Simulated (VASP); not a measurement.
Wanted: the native input for a VASP 6.6.1 run.

| Item | Value |
| --- | --- |
| Task | single point |
| Functional | PBE |
| Potentials or basis | VASP PAW PBE potentials, release 64 (Ga_d, Cu, Se) |
| Cutoff | 600 eV |
| k mesh | 4 × 4 × 4 |
| Occupations | gaussian, width 0.1 eV |
| Spin | no spin polarisation |
| Dipole correction | no |
| Further INCAR settings | ALGO = Normal; EDIFF = 1e-06; NBANDS = 46 |

The structure of GaCuSe2 lies in POSCAR:

```
GaCuSe2
1.0
   -2.8095500000      2.8095500000      5.5130000000
    2.8095500000     -2.8095500000      5.5130000000
    2.8095500000      2.8095500000     -5.5130000000
Ga Cu Se
2 2 4
Direct
    0.5000000000      0.5000000000      0.0000000000
    0.2500000000      0.7500000000      0.5000000000
    0.0000000000      0.0000000000      0.0000000000
    0.7500000000      0.2500000000      0.5000000000
    0.3750000000      0.3756200000      0.5006200000
    0.6243800000      0.1250000000      0.9993800000
    0.8750000000      0.8743800000      0.4993800000
    0.1256200000      0.6250000000      0.0006200000
```

The input as run:

INCAR

```
SYSTEM = GaCuSe2
  ALGO = Normal
  EDIFF = 1E-6
  ENCUT = 600
  GGA = PE
  GGA_COMPAT = .False.
  ISIF = 2
  ISMEAR = 0
  LASPH = .True.
  LCHARG = .True.
  LELF = .True.
  LREAL = .False.
  LVHAR = .True.
  LWAVE = .False.
  NBANDS = 46
  NELM = 120
  PREC = Accurate
  SIGMA = 0.1
```

KPOINTS

```
k-points
0
Gamma
  4 4 4
  0 0 0
```

Potentials or basis: VASP PAW PBE potentials, release 64 (Ga_d, Cu, Se).

Command:

```console
$ cat potpaw_PBE.64/Ga_d/POTCAR potpaw_PBE.64/Cu/POTCAR potpaw_PBE.64/Se/POTCAR > POTCAR
$ mpirun -np 1 vasp_std > vasp.out
```

It gave:

The pressure is 3.0 GPa, the largest force is 0.373 eV/Å and the band gap on the k mesh is 0.25 eV.

Caveat: the cell stands under pressure; semilocal functionals underestimate gaps, and a narrow one can read as zero.

Wall time 4.9 min on 1 thread of Intel Xeon 8481C, with other jobs on the host, peak memory 0.46 GiB.
